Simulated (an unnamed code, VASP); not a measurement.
**Two plane-wave programs on BaTiO3**

```xyz
5
Lattice="4.0207 0.0000 0.0000 0.0000 4.0207 0.0000 0.0000 0.0000 4.0207" Properties=species:S:1:pos:R:3 pbc="T T T"
Ba    2.0103    2.0103    2.0103
Ti    0.0000    0.0000    0.0000
O     2.0103    0.0000    0.0000
O     0.0000    2.0103    0.0000
O     0.0000    0.0000    2.0103
```

Alike in both runs: task single point; functional r2SCAN; k mesh 6 × 6 × 6; occupations gaussian, width 0.05 eV; collinear spin.

|  | VASP | unnamed code |
| --- | --- | --- |
| version | VASP 6.6.1 | unnamed code |
| potentials or method | VASP PAW PBE potentials, release 64 (Ba_sv, Ti_sv, O) | scalar-relativistic, plane waves, PAW |
| plane-wave cutoff (eV) | 660 | 500 |
| valence electrons in the cell | 40 | 40 |

The unnamed code gave:

```
gap on the k mesh at the Fermi level (eV) : 2.12
least direct gap on the mesh (eV)         : 2.25
pressure (GPa)                            : -3.4
net moment per atom (μB)                  : 0.00
```

Problem. Which values does VASP return?

Solution. gap on the k mesh at the Fermi level (eV): 2.10; least direct gap on the mesh (eV): 2.27; pressure (GPa): -1.8; net moment per atom (μB): 0.00.

VASP's potentials were made for PBE, not for r2SCAN. The functional is the same, so the differences come from potentials, cutoffs and numerics. The unnamed code's warnings: seeded moment not kept, stability check not made.

Neither program's run includes spin-orbit coupling.

Run times:

- unnamed code: 8.6 s of wall time on 4 threads of an Intel Xeon at 2.7 GHz, started by `dft run input.yaml --threads 4 --pin off --max-ram 10240MiB --backend cpu --events-out ev --progress --plain --runs-dir out`.

Each time is that of a single run on a shared host, so it is rough. A time includes anything else that the run computed. The unnamed code was a development build.
